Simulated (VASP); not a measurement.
# PbSe (Fm-3m) in VASP: single point with PBE

Aim: the single point of PbSe with PBE.

All numbers are computed with VASP 6.6.1; they aren't measurements. Logs are shortened: lines on timing, memory, paths and dates and some standing lists are left out, and cuts for length are marked.

**1. The cell of the first run**

Symmetry: Fm-3m, No. 225, cubic system. The conventional cell has a = 6.218 Å, b = 6.218 Å, c = 6.218 Å, α = 90.00°, β = 90.00°, γ = 90.00°. Pb (site symmetry m-3m) has 6 Se at 3.11 Å within 4.1 Å. Within 4.1 Å of Se (site symmetry m-3m) lie 6 Pb at 3.11 Å.

**2. Single point, PBE**

INCAR

```
PREC     = Accurate       # precision mode
ENCUT    = 500            # plane-wave cutoff, eV
EDIFF    = 1E-6           # SCF threshold, eV
ISMEAR   = 0              # smearing method
SIGMA    = 0.01           # smearing width, eV
LREAL    = F              # projectors in reciprocal space
LASPH    = T              # aspherical terms in the spheres
NELM     = 120            # most SCF steps
ALGO     = Normal         # electronic algorithm
ISIF     = 2              # what is computed and relaxed
LWAVE    = F              # write WAVECAR
LCHARG   = F              # write CHGCAR
GGA      = PE             # functional
NBANDS   = 17             # bands
GGA_COMPAT= F
```

KPOINTS

```
regular mesh
0
Gamma
  10 10 10
```

POSCAR

```
PbSe
1.0
    0.0000000000      3.1088964466      3.1088964466
    3.1088964466      0.0000000000      3.1088964466
    3.1088964466      3.1088964466      0.0000000000
Pb Se
1 1
Direct
    0.0000000000      0.0000000000      0.0000000000
    0.5000000000      0.5000000000      0.5000000000
```

Potentials or basis: VASP PAW PBE potentials, release 64 (Pb_d, Se).

The run is started by

```
$ cat potpaw_PBE.64/Pb_d/POTCAR potpaw_PBE.64/Se/POTCAR > POTCAR
$ mpirun -np 1 vasp_std > vasp.out
```

OUTCAR:

```text
PREC = Accurate
   ENCUT = 500
   EDIFF = 1E-6
   ISMEAR = 0
   LREAL = F
   LASPH = T
   NELM = 120
   ISIF = 2
   GGA = PE

 ion  position               nearest neighbor table
   1  0.000  0.000  0.000-   2 3.11   2 3.11   2 3.11   2 3.11   2 3.11   2 3.11
   2  0.500  0.500  0.500-   1 3.11   1 3.11   1 3.11   1 3.11   1 3.11   1 3.11

  LATTYP: Found a face centered cubic cell.
 ALAT       =     6.2177928932

  Lattice vectors:

 A1 = (   0.0000000000,   3.1088964466,   3.1088964466)
 A2 = (   3.1088964466,   0.0000000000,   3.1088964466)
 A3 = (   3.1088964466,   3.1088964466,   0.0000000000)

Analysis of symmetry for initial positions (statically):
=====================================================================
 Subroutine PRICEL returns:
 Original cell was already a primitive cell.

 Routine SETGRP: Setting up the symmetry group for a
 face centered cubic supercell.

 Subroutine GETGRP returns: Found 48 space group operations
 (whereof 48 operations were pure point group operations)
 out of a pool of 48 trial point group operations.

The static configuration has the point symmetry O_h .

Analysis of symmetry for dynamics (positions and initial velocities):
=====================================================================
 Subroutine PRICEL returns:
 Original cell was already a primitive cell.

 Routine SETGRP: Setting up the symmetry group for a
 face centered cubic supercell.

 Subroutine GETGRP returns: Found 48 space group operations
 (whereof 48 operations were pure point group operations)
 out of a pool of 48 trial point group operations.

The dynamic configuration has the point symmetry O_h .

 Subroutine INISYM returns: Found 48 space group operations
 (whereof 48 operations are pure point group operations),
 and found     1 'primitive' translations

----------------------------------------------------------------------------------------

                                     Primitive cell

  volume of cell :      60.0964

  direct lattice vectors                    reciprocal lattice vectors
     0.000000000  3.108896447  3.108896447    -0.160828773  0.160828773  0.160828773
     3.108896447  0.000000000  3.108896447     0.160828773 -0.160828773  0.160828773
     3.108896447  3.108896447  0.000000000     0.160828773  0.160828773 -0.160828773

  length of vectors
     4.396643519  4.396643519  4.396643519     0.278563606  0.278563606  0.278563606

[... 79 lines left out ...]
   NELM   =    120;   NELMIN=  2; NELMDL= -5     # of ELM steps
   EDIFF  = 0.1E-05   stopping-criterion for ELM
   LREAL  =      F    real-space projection
   EDIFFG = 0.1E-04   stopping-criterion for IOM
   NSW    =      0    number of steps for IOM
   IBRION =     -1    ionic relax: 0-MD 1-quasi-New 2-CG
   NFREE  =      0    steps in history (QN), initial steepest desc. (CG)
   ISIF   =      2    stress and relaxation
   ISYM   =      2    0-nonsym 1-usesym 2-fastsym
   POTIM  = 0.5000    time-step for ionic-motion
   TEBEG  =    0.0;   TEEND  =   0.0 temperature during run
   PSTRESS=    0.0 pullay stress
   NELECT =      20.0000    total number of electrons
   NUPDOWN=      -1.0000    fix difference up-down
   EMIN   =  10.00;   EMAX   =-10.00  energy-range for DOS
   EFERMI =   0.00;   METHOD = LEGACY
   ISMEAR =     0;   SIGMA  =   0.01  broadening in eV -4-tet -1-fermi 0-gaus
   EFERMI_NEDOS =   21; number of points for ismear=-14 and -15
   IALGO  =     38    algorithm
   IMIX   =      4    mixing-type and parameters
     AMIX     =   0.40;   BMIX     =  1.00
     AMIX_MAG =   1.60;   BMIX_MAG =  1.00
  volume/ion in A,a.u.               =      30.05       202.78
  Fermi-wavevector in a.u.,A,eV,Ry     =   1.134493  2.143881 17.511717  1.287075
  Thomas-Fermi vector in A             =   2.271197
   LORBIT       =      0    0 simple, 1 ext, 2 COOP (PROOUT), +10 PAW based schemes
   GGA     = PE    functional components
   LHFCALC =     F    Hartree Fock is set to
   AEXX    =    0.0000 exact exchange contribution
   IVDW    =     0    specifies the selected vdW correction
   LEPSILON=     F    determine dielectric tensor
   LRPA    =     F    only Hartree local field effects (RPA)
 non-spin polarized calculation
 Gauss-broadening in eV      SIGMA  =   0.01
  energy-cutoff  :      500.00
  volume of cell :       60.10
 maximum number of plane-waves:      1542
   NGX = 17   NGY = 17   NGZ = 17

 number of electron      19.9999995 magnetization

 Free energy of the ion-electron system (eV)
  ---------------------------------------------------
  ext. energy  EPLUGINS =         0.00000000
  ---------------------------------------------------
  free energy    TOTEN  =        -8.19818599 eV

  energy without entropy =       -8.19818599  energy(sigma->0) =       -8.19818599

 E-fermi :   4.5316     XC(G=0):  -9.3150

 val. band max:        4.4675869677   @ k =   0.5000   0.0000   0.0000
 cond. band min:       4.9053150425   @ k =   0.5000   0.0000   0.0000
 fundamental gap:      0.4377280748
 Fermi energy:         4.5316427207

 k-point     1 :       0.0000    0.0000    0.0000
  band No.  band energies     occupation
      1     -12.2662      2.00000
      2     -12.2662      2.00000
      3     -12.2662      2.00000
      4     -12.2600      2.00000
      5     -12.2600      2.00000
      6      -8.7061      2.00000
[... 457 lines left out ...]
      4     -12.2385      2.00000
      5     -12.2362      2.00000
      6      -7.7415      2.00000
[... 9 lines left out ...]
     16      15.1657      0.00000
     17      15.8805      0.00000

 [... further k-points ...]

------------------------ aborting loop because EDIFF is reached ----------------------------------------

  FORCE on cell =-STRESS in cart. coord.  units (eV):
  Direction    XX          YY          ZZ          XY          YZ          ZX
  --------------------------------------------------------------------------------------
  -------------------------------------------------------------------------------------
  Total       -0.0058905     -0.0058905     -0.0058905      0.0000000      0.0000000     -0.0000000
  in kB       -0.1570419     -0.1570419     -0.1570419      0.0000000      0.0000000     -0.0000000
  external PRESSURE =      -0.1570419 kB  Pullay stress =       0.0000000 kB

 VOLUME and BASIS-vectors are now :
 -----------------------------------------------------------------------------
  energy-cutoff  :      500.00
  volume of cell :       60.10
      direct lattice vectors                 reciprocal lattice vectors
     0.000000000  3.108896447  3.108896447    -0.160828773  0.160828773  0.160828773
     3.108896447  0.000000000  3.108896447     0.160828773 -0.160828773  0.160828773
     3.108896447  3.108896447  0.000000000     0.160828773  0.160828773 -0.160828773

 POSITION                                       TOTAL-FORCE (eV/Angst)
 -----------------------------------------------------------------------------------
      0.00000      0.00000      0.00000         0.000000      0.000000      0.000000
      3.10890      3.10890      3.10890        -0.000000     -0.000000     -0.000000
 -----------------------------------------------------------------------------------
    total drift:                                0.000000     -0.000000     -0.000000

  FREE ENERGIE OF THE ION-ELECTRON SYSTEM (eV)
  ---------------------------------------------------
  free  energy   TOTEN  =        -8.1981859857 eV

  energy  without entropy=       -8.1981859857  energy(sigma->0) =       -8.19818599
```

Wall time 22 s (1 thread of Intel Xeon 8481C, shared host); peak memory 0.2 GiB.

Results:

- Free energy: -8.1982 eV
- Pressure: 0.0 GPa
- Band gap on the k mesh: 0.44 eV

Levels at points of the mesh, in eV from the valence-band top:
| k point | band 6 | band 7 | band 8 | band 9 | band 10 | band 11 | band 12 | band 13 | band 14 | band 15 |
| --- | --- | --- | --- | --- | --- | --- | --- | --- | --- | --- |
| (0.00, 0.00, 0.00) | -13.17 | -6.34 | -1.64 | -1.64 | -1.64 | 4.64 | 4.64 | 4.64 | 6.65 | 6.65 |
| (0.50, 0.00, 0.00) | -12.22 | -8.52 | -1.26 | -1.26 | 0.00 | 0.44 | 1.83 | 1.83 | 8.53 | 10.10 |
| (0.50, 0.50, 0.00) | -11.91 | -7.28 | -4.56 | -2.91 | -2.91 | 3.92 | 5.47 | 5.47 | 5.88 | 11.22 |

Caveat: spin-orbit coupling is left out, which moves the levels of the heavy elements.
